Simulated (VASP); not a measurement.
A run of VASP 6.6.1 is set up as follows.

Contents of INCAR:

```
ALGO = Normal ; EDIFF = 1E-7
EDIFFG = -0.002 ; ENCUT = 520
GGA_COMPAT = False ; IBRION = 2
ISIF = 2 ; ISMEAR = 0
LASPH = True ; LCHARG = False
LREAL = False ; LWAVE = False
NELM = 120 ; NELMIN = 4
NSW = 60 ; PREC = Accurate
SIGMA = 0.02
```

KPOINTS

```
k-points
0
Gamma
  9 9 4
```

POSCAR

```
AlN
1.0
    3.0577387489      0.0000000000      0.0000000000
   -1.5288693745      2.6480794347      0.0000000000
    0.0000000000      0.0000000000      4.8936679197
Al N
2 2
Direct
    0.3333333333      0.6666666667      0.0000085599
    0.6666666667      0.3333333333      0.5000085599
    0.3333333333      0.6666666667      0.3819914401
    0.6666666667      0.3333333333      0.8819914401
```

Potentials or basis: VASP PAW LDA potentials, release 64 (Al, N).

Run with:

```bash
$ cat potpaw_LDA.64/Al/POTCAR potpaw_LDA.64/N/POTCAR > POTCAR
$ mpirun -np 1 vasp_std > vasp.out
```

(1) Predict the band gap on the k mesh.

(2) What does it give for the energy gained by relaxing?

## Answers

(1) 4.69 eV.

(2) 0.0 meV/atom.

Caveat: the cell differs from its parent crystal (strained cell).

The LDA relaxation behind this (4 atoms in its input) took 13 s (wall time) on one MPI rank of Intel Xeon 8481C. The host was shared with other jobs.
